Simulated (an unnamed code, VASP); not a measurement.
Cu: VASP beside the unnamed code

The input INCAR:

```
SYSTEM = Cu
ALGO = Fast
EDIFF = 1E-6
ENCUT = 520
GGA = PE
ISIF = 2
ISMEAR = 0
LASPH = .True.
LCHARG = .True.
LELF = .True.
LREAL = .False.
LVHAR = .True.
LWAVE = .False.
NBANDS = 18
NELM = 60
PREC = Accurate
SIGMA = 0.15
```

The input KPOINTS:

```
k-points
0
Gamma
  18 18 18
  0 0 0
```

Contents of POSCAR:

```
Cu
1.0
    1.2386412945     -4.0308860292      0.0000000000
    1.2386412945      4.0308860292      0.0000000000
    0.0000000000      0.0000000000      2.5142119659
Cu
2
Direct
    0.0775216340      0.8094512930      0.2500000000
    0.9224783660      0.1905487070      0.7500000000
```

Input for the unnamed code:

```yaml
crystal:
  lattice:
    - [1.2386412945, -4.0308860292, 0.0]
    - [1.2386412945, 4.0308860292, 0.0]
    - [0.0, 0.0, 2.5142119659]
  atoms:
    - { symbol: Cu, position: [0.077521634, 0.809451293, 0.25] }
    - { symbol: Cu, position: [0.922478366, 0.190548707, 0.75] }
basis:
  ecutwfc: 520.0
kpoints:
  mp_grid: { grid: [18, 18, 18] }
hamiltonian:
  xc: pbe
  pseudopotentials: { kind: paw, paw: { folder: soft_1 } }
scf:
  occupations: { method: gaussian, width: 0.15 }
output:
  forces: true
  stress: true
  eigenvalues: true
```

Change from the starting cell: mode 4 frozen in at -0.140 Å, equal normal strain along x and y +0.0000.

Alike in both runs: task single point; functional PBE; k mesh 18 × 18 × 18; occupations gaussian, width 0.15 eV; no spin polarisation.

|  | VASP | unnamed code |
| --- | --- | --- |
| version | VASP 6.6.1 | unnamed code |
| potentials or method | VASP PAW PBE potentials, release 64 (Cu) | scalar-relativistic, plane waves, PAW |
| plane-wave cutoff (eV) | 520 | 520 |
| valence electrons in the cell | 22 | 38 |

The unnamed code gave:

| Property | Result |
| --- | --- |
| gap on the k mesh at the Fermi level (eV) | none |
| pressure (GPa) | 0.7 |
| traceless stress, the component that is largest in VASP (GPa) | 6.23 |
| rms of the force components (eV/Å) | 0.217 |

Task: Estimate VASP's values.

Result: gap on the k mesh at the Fermi level (eV): none; pressure (GPa): 0.9; traceless stress, the component that is largest in VASP (GPa): 6.27; rms of the force components (eV/Å): 0.219.

Atom by atom the forces differ by 0.003 eV/Å (rms over components). A gap of «none» marks a metal or a gap that the smearing closes. With one functional, cell and mesh, what is left measures potentials, basis and numerics. VASP's potentials hold 22 valence electrons a cell and the unnamed code's 38, so a difference there can come from the potentials and not from the codes.

Time and hardware:

- unnamed code: 59 s of wall time on 2 threads of an Arm Neoverse N1, started by `dft run input.yaml --threads 2 --pin off --max-ram 4096MiB --backend cpu --events-out ev --progress --plain --runs-dir out`.

Each time is that of a single run on a shared host, so it is rough. A run may also have computed things that aren't shown. The unnamed code was a development build. These times show the scale of the cost.
